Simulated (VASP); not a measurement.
# Rh in VASP: single point with PBE

Aim: the single point of Rh with PBE.

Everything below comes from runs of VASP 6.6.1. Logs are shortened: lines on timing, memory, paths and dates and some standing lists are left out, and cuts for length are marked.

**1. The cell of the first run**

The cell holds a slab with vacuum, 4 atoms: a = 2.720 Å, b = 2.720 Å, c = 27.379 Å, α = 90.00°, β = 90.00°, γ = 120.00°.

**2. Single point, PBE**

Input file INCAR:

```
ALGO = Normal ; DIPOL = 0.5 0.5 0.652
EDIFF = 1E-6 ; ENCUT = 400
GGA = PE ; GGA_COMPAT = False
IDIPOL = 3 ; ISIF = 2
ISMEAR = 1 ; LASPH = True
LCHARG = False ; LDIPOL = True
LREAL = False ; LWAVE = False
NBANDS = 38 ; NELM = 120
NELMDL = -8 ; PREC = Accurate
SIGMA = 0.1
```

Input file KPOINTS:

```
k-points
0
Gamma
  15 15 1
```

Input file POSCAR:

```
Rh
1.0
    2.7197522748      0.0000000000      0.0000000000
   -1.3598761374      2.3553745620      0.0000000000
    0.0000000000      0.0000000000     27.3788252951
Rh
4
Direct
    0.3333333333      0.6666666667      0.5307448999
    0.0000000000      1.0000000000      0.6127307842
    0.6666666667      0.3333333333      0.6925279840
    0.3333333333      0.6666666667      0.7714253876
```

Potentials or basis: VASP PAW PBE potentials, release 64 (Rh_pv).

Started as:

```bash
$ cat potpaw_PBE.64/Rh_pv/POTCAR > POTCAR
$ mpirun -np 1 vasp_std > vasp.out
```

OUTCAR:

```text
EDIFF = 1E-6
   ENCUT = 400
   GGA = PE
   ISIF = 2
   ISMEAR = 1
   LASPH = True
   LREAL = False
   NELM = 120
   NELMDL = -8
   PREC = Accurate

 ion  position               nearest neighbor table
   1  0.333  0.667  0.531-   2 2.74   2 2.74   2 2.74
   2  0.000  0.000  0.613-   3 2.69   3 2.69   3 2.69   1 2.74   1 2.74   1 2.74
   3  0.667  0.333  0.693-   4 2.67   4 2.67   4 2.67   2 2.69   2 2.69   2 2.69
   4  0.333  0.667  0.771-   3 2.67   3 2.67   3 2.67

  LATTYP: Found a hexagonal cell.
 ALAT       =     2.7197522748
 C/A-ratio  =    10.0666614194

  Lattice vectors:

 A1 = (   2.7197522748,   0.0000000000,   0.0000000000)
 A2 = (  -1.3598761374,   2.3553745620,   0.0000000000)
 A3 = (   0.0000000000,   0.0000000000,  27.3788252951)

Analysis of symmetry for initial positions (statically):
=====================================================================
 Subroutine PRICEL returns:
 Original cell was already a primitive cell.

 Routine SETGRP: Setting up the symmetry group for a
 hexagonal supercell.

 Subroutine GETGRP returns: Found  6 space group operations
 (whereof  6 operations were pure point group operations)
 out of a pool of 24 trial point group operations.

The static configuration has the point symmetry C_3v.

Analysis of symmetry for dynamics (positions and initial velocities):
=====================================================================
 Subroutine PRICEL returns:
 Original cell was already a primitive cell.

 Routine SETGRP: Setting up the symmetry group for a
 hexagonal supercell.

 Subroutine GETGRP returns: Found  6 space group operations
 (whereof  6 operations were pure point group operations)
 out of a pool of 24 trial point group operations.

The dynamic configuration has the point symmetry C_3v.

 Subroutine INISYM returns: Found  6 space group operations
 (whereof  6 operations are pure point group operations),
 and found     1 'primitive' translations

----------------------------------------------------------------------------------------

                                     Primitive cell

  volume of cell :     175.3897

  direct lattice vectors                    reciprocal lattice vectors
     2.719752275  0.000000000  0.000000000     0.367680545  0.212280462  0.000000000
    -1.359876137  2.355374562  0.000000000     0.000000000  0.424560924  0.000000000
     0.000000000  0.000000000 27.378825295     0.000000000  0.000000000  0.036524577

  length of vectors
     2.719752275  2.719752275 27.378825295     0.424560924  0.424560924  0.036524577

  position of ions in fractional coordinates (direct lattice)
     0.333333333  0.666666667  0.530744900
     0.000000000  0.000000000  0.612730784
     0.666666667  0.333333333  0.692527984
     0.333333333  0.666666667  0.771425388

  ion indices of the primitive-cell ions
   primitive index   ion index
                 1           1
                 2           2
                 3           3
                 4           4

----------------------------------------------------------------------------------------

 KPOINTS: k-points

Automatic generation of k-mesh.
 Grid dimensions read from file:
 generate k-points for:   15   15    1

 Generating k-lattice:

  Cartesian coordinates                     Fractional coordinates (reciprocal lattice)
     0.024512036  0.014152031  0.000000000     0.066666667  0.000000000  0.000000000
     0.000000000  0.028304062  0.000000000     0.000000000  0.066666667  0.000000000
     0.000000000  0.000000000  0.036524577     0.000000000  0.000000000  1.000000000

  Length of vectors
     0.028304062  0.028304062  0.036524577

  Shift w.r.t. Gamma in fractional coordinates (k-lattice)
     0.000000000  0.000000000  0.000000000

 Subroutine IBZKPT returns following result:
 ===========================================

 Found     27 irreducible k-points:

 Following reciprocal coordinates:
            Coordinates               Weight
  0.000000  0.000000  0.000000      1.000000
  0.066667  0.000000  0.000000      6.000000
  0.133333  0.000000  0.000000      6.000000
  0.200000 -0.000000  0.000000      6.000000
  0.266667  0.000000  0.000000      6.000000
  0.333333  0.000000  0.000000      6.000000
[... 16 lines left out ...]
  0.333333  0.200000  0.000000     12.000000
  0.400000  0.200000  0.000000      6.000000
 [... further k-points ...]
   k-points           NKPTS =     27   k-points in BZ     NKDIM =     27   number of bands    NBANDS=     38
   number of dos      NEDOS =    301   number of ions     NIONS =      4
   total plane-waves  NPLWV =  58320
   dimension x,y,z NGX =    18 NGY =   18 NGZ =  180
   dimension x,y,z NGXF=    36 NGYF=   36 NGZF=  360
   ions per type =               4
   NGX,Y,Z   is equivalent  to a cutoff of  11.00, 11.00, 10.93 a.u.
   NGXF,Y,Z  is equivalent  to a cutoff of  22.01, 22.01, 21.86 a.u.
 SYSTEM =  unknown system
   PREC   = accura    normal or accurate (medium, high low for compatibility)
   ISTART =      0    job   : 0-new  1-cont  2-samecut
   ICHARG =      2    charge: 1-file 2-atom 10-const
   ISPIN  =      1    spin polarized calculation?
   LNONCOLLINEAR =      F non collinear calculations
   LSORBIT =      F    spin-orbit coupling
   LASPH  =      T    aspherical Exc in radial PAW
   ENCUT  =  400.0 eV  29.40 Ry    5.42 a.u.   4.44  4.44 44.65*2*pi/ulx,y,z
   NELM   =    120;   NELMIN=  2; NELMDL= -8     # of ELM steps
   EDIFF  = 0.1E-05   stopping-criterion for ELM
   LREAL  =      F    real-space projection
   EDIFFG = 0.1E-04   stopping-criterion for IOM
   NSW    =      0    number of steps for IOM
   IBRION =     -1    ionic relax: 0-MD 1-quasi-New 2-CG
   NFREE  =      0    steps in history (QN), initial steepest desc. (CG)
   ISIF   =      2    stress and relaxation
   ISYM   =      2    0-nonsym 1-usesym 2-fastsym
   POTIM  = 0.5000    time-step for ionic-motion
   TEBEG  =    0.0;   TEEND  =   0.0 temperature during run
   PSTRESS=    0.0 pullay stress
   NELECT =      60.0000    total number of electrons
   NUPDOWN=      -1.0000    fix difference up-down
   EMIN   =  10.00;   EMAX   =-10.00  energy-range for DOS
   EFERMI =   0.00;   METHOD = LEGACY
   ISMEAR =     1;   SIGMA  =   0.10  broadening in eV -4-tet -1-fermi 0-gaus
   EFERMI_NEDOS =   21; number of points for ismear=-14 and -15
   IALGO  =     38    algorithm
   IMIX   =      4    mixing-type and parameters
     AMIX     =   0.40;   BMIX     =  1.00
     AMIX_MAG =   1.60;   BMIX_MAG =  1.00
  volume/ion in A,a.u.               =      43.85       295.90
  Fermi-wavevector in a.u.,A,eV,Ry     =   1.144961  2.163662 17.836350  1.310935
  Thomas-Fermi vector in A             =   2.281651
   LORBIT       =      0    0 simple, 1 ext, 2 COOP (PROOUT), +10 PAW based schemes
   GGA     = PE    functional components
   LHFCALC =     F    Hartree Fock is set to
   AEXX    =    0.0000 exact exchange contribution
   IVDW    =     0    specifies the selected vdW correction
   LEPSILON=     F    determine dielectric tensor
   LRPA    =     F    only Hartree local field effects (RPA)
 non-spin polarized calculation
 Methfessel and Paxton  Order N= 1 SIGMA  =   0.10
  energy-cutoff  :      400.00
  volume of cell :      175.39
 maximum number of plane-waves:      3263
 NGX is ok and might be reduce to    18

 dipolmoment           0.000000      0.000000      0.001486 electrons x Angstroem

 number of electron      59.9999983 magnetization

 dipolmoment           0.000000      0.000000     -0.001326 electrons x Angstroem

 Free energy of the ion-electron system (eV)
  ---------------------------------------------------
  ext. energy  EPLUGINS =         0.00000000
  ---------------------------------------------------
  free energy    TOTEN  =       -27.37115943 eV

  energy without entropy =      -27.37369099  energy(sigma->0) =      -27.37200328

 E-fermi :   0.2202     XC(G=0):  -5.1831

 val. band max:        0.2158689984   @ k =   0.3333   0.0000   0.0000
 cond. band min:       0.2437028673   @ k =   0.3333   0.0000   0.0000
 fundamental gap:      0.0278338688
 Fermi energy:         0.2201502591

 k-point     1 :       0.0000    0.0000    0.0000
  band No.  band energies     occupation
      1     -46.8130      2.00000
      2     -46.4553      2.00000
      3     -46.3053      2.00000
      4     -46.3053      2.00000
      5     -46.2164      2.00000
      6     -46.2164      2.00000
[... 30 lines left out ...]
     37       1.3368     -0.00000
     38       5.1380      0.00000

 k-point     2 :       0.0667    0.0000    0.0000
  band No.  band energies     occupation
      1     -46.8065      2.00000
      2     -46.4589      2.00000
      3     -46.3233      2.00000
      4     -46.3111      2.00000
      5     -46.2385      2.00000
      6     -46.2211      2.00000
[... 30 lines left out ...]
     37       2.1350     -0.00000
     38       5.2654      0.00000

 k-point     3 :       0.1333    0.0000    0.0000
  band No.  band energies     occupation
      1     -46.7888      2.00000
      2     -46.4775      2.00000
      3     -46.3671      2.00000
      4     -46.3278      2.00000
      5     -46.2988      2.00000
      6     -46.2345      2.00000
[... 30 lines left out ...]
     37       3.2753      0.00000
     38       5.6470      0.00000

 k-point     4 :       0.2000   -0.0000    0.0000
  band No.  band energies     occupation
      1     -46.7637      2.00000
      2     -46.5334      2.00000
      3     -46.4138      2.00000
      4     -46.3741      2.00000
      5     -46.3519      2.00000
      6     -46.2543      2.00000
[... 30 lines left out ...]
     37       4.4454      0.00000
     38       6.2622      0.00000
[... 703 lines left out ...]
      4     -46.4924      2.00000
      5     -46.4292      2.00000
      6     -46.3898      2.00000
[... 30 lines left out ...]
     37       8.2784      0.00000
     38       9.3505      0.00000

 k-point    23 :       0.3333    0.2000    0.0000
  band No.  band energies     occupation
      1     -46.7684      2.00000
      2     -46.7246      2.00000
      3     -46.5841      2.00000
      4     -46.5302      2.00000
      5     -46.4367      2.00000
      6     -46.4157      2.00000
[... 30 lines left out ...]
     37       8.4907      0.00000
     38       8.8380      0.00000

 k-point    24 :       0.4000    0.2000    0.0000
  band No.  band energies     occupation
      1     -46.7783      2.00000
      2     -46.7291      2.00000
      3     -46.5798      2.00000
      4     -46.5472      2.00000
      5     -46.4341      2.00000
      6     -46.4299      2.00000
[... 30 lines left out ...]
     37       8.3414      0.00000
     38       8.4204      0.00000

 [... further k-points ...]

------------------------ aborting loop because EDIFF is reached ----------------------------------------

 vacuum level on the upper side and lower side of the slab       (xc-potential included)        -0.106        -0.043

  FORCE on cell =-STRESS in cart. coord.  units (eV):
  Direction    XX          YY          ZZ          XY          YZ          ZX
  --------------------------------------------------------------------------------------
  -------------------------------------------------------------------------------------
  Total       -3.7061127     -3.7061127     -1.8531900      0.0000000      0.0000000      0.0000000
  in kB      -33.8551749    -33.8551749    -16.9288085      0.0000000      0.0000000      0.0000000
  external PRESSURE =     -28.2130527 kB  Pullay stress =       0.0000000 kB

 VOLUME and BASIS-vectors are now :
 -----------------------------------------------------------------------------
  energy-cutoff  :      400.00
  volume of cell :      175.39
      direct lattice vectors                 reciprocal lattice vectors
     2.719752275  0.000000000  0.000000000     0.367680545  0.212280462  0.000000000
    -1.359876137  2.355374562  0.000000000     0.000000000  0.424560924  0.000000000
     0.000000000  0.000000000 27.378825295     0.000000000  0.000000000  0.036524577

 POSITION                                       TOTAL-FORCE (eV/Angst)
 -----------------------------------------------------------------------------------
     -0.00000      1.57025     14.53117        -0.000000     -0.000000      0.487553
      0.00000      0.00000     16.77585        -0.000000      0.000000     -0.263666
      1.35988      0.78512     18.96060        -0.000000      0.000000     -0.328645
     -0.00000      1.57025     21.12072         0.000000     -0.000000      0.104759
 -----------------------------------------------------------------------------------
    total drift:                                0.000000     -0.000000      0.000211

  FREE ENERGIE OF THE ION-ELECTRON SYSTEM (eV)
  ---------------------------------------------------
  free  energy   TOTEN  =       -27.3711594296 eV

  energy  without entropy=      -27.3736909942  energy(sigma->0) =      -27.37200328

 vacuum level on the upper side and lower side of the slab         5.190         5.237
```

Wall time 4.5 min (1 thread of Intel Xeon 8481C, shared host); peak memory 0.27 GiB.

Results:

- Free energy: -27.3712 eV
- Largest force: 0.488 eV/Å
- Band gap on the k mesh: zero (bands 30 and 31 overlap by 1.48 eV)

Forces in eV/Å, atoms in the order of the input:
```
Rh   0.000  0.000  0.488
Rh   0.000  0.000 -0.264
Rh   0.000  0.000 -0.329
Rh   0.000  0.000  0.105
```

Levels at points of the mesh, in eV from the Fermi level:
```tsv
k point	band 27	band 28	band 29	band 30	band 31	band 32
(0.00, 0.00, 0.00)	-1.85	-1.02	-1.02	-0.72	-0.72	-0.02
```

The gap in the log of VASP goes by the Fermi energy; the results here count the filled bands.